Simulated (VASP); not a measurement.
A run of VASP 6.6.1 is set up as follows.

Contents of INCAR:

```
SYSTEM = Ho
  PREC = Accurate
  ENCUT = 600
  EDIFF = 1E-6
  ISMEAR = -1
  SIGMA = 0.1
  LREAL = .False.
  LASPH = .True.
  NELM = 200
  ALGO = Normal
  ISIF = 2
  LWAVE = .False.
  LCHARG = .True.
  ISPIN = 2
  MAGMOM = 3.521 -3.521
  LORBIT = 11
  LMAXMIX = 6
  GGA = RE
  LELF = .True.
  LVHAR = .True.
  NBANDS = 32
  GGA_COMPAT = .False.
```

Contents of KPOINTS:

```
Automatic mesh
0
Gamma
  5 5 3
  0 0 0
```

POSCAR

```
Ho
1.0
    3.7290609452      0.0000000000      0.0000000000
   -1.8645304726      3.2294615108      0.0000000000
    0.0000000000      0.0000000000      6.0450876489
Ho
2
Direct
    0.3333333333      0.6666666667      0.2500000000
    0.6666666667      0.3333333333      0.7500000000
```

Potentials or basis: VASP PAW PBE potentials, release 64 (Ho).

Launch:

```bash
$ cat potpaw_PBE.64/Ho/POTCAR > POTCAR
$ mpirun -np 1 vasp_std > vasp.out
```

Problem. What does it give for the pressure?

Solution. 0.1 GPa.

Problem. Predict the site moments.

Solution. Ho +3.44, -3.44 μB.

Problem. Estimate the band gap on the k mesh.

Solution. Zero (filled and empty bands overlap).

Problem. Predict the net moment.

Solution. 0.00 μB per cell.

Stress tensor (GPa, compression positive):
```
 0.24  0.00  0.00
 0.00  0.24  0.00
 0.00  0.00 -0.13
```

Caveat: the k points lie up to 0.39 Å⁻¹ apart; the magnetic or orbital state may not be the lowest; the antiferromagnetic order is the one typed at the start, and another may lie lower; the PAW data sets were made with another functional, which shifts forces and pressure a little; spin-orbit coupling is left out, which moves the levels of the heavy elements; semilocal functionals describe open f shells poorly, which spoils levels, moments and volumes. The state reached can hang on the start; a lower one may exist.

Cost: the revPBE single point behind this (2 atoms in its input) took 2.5 min (wall time) on one MPI rank of Intel Xeon 8481C. The host was shared, so the time is rough.
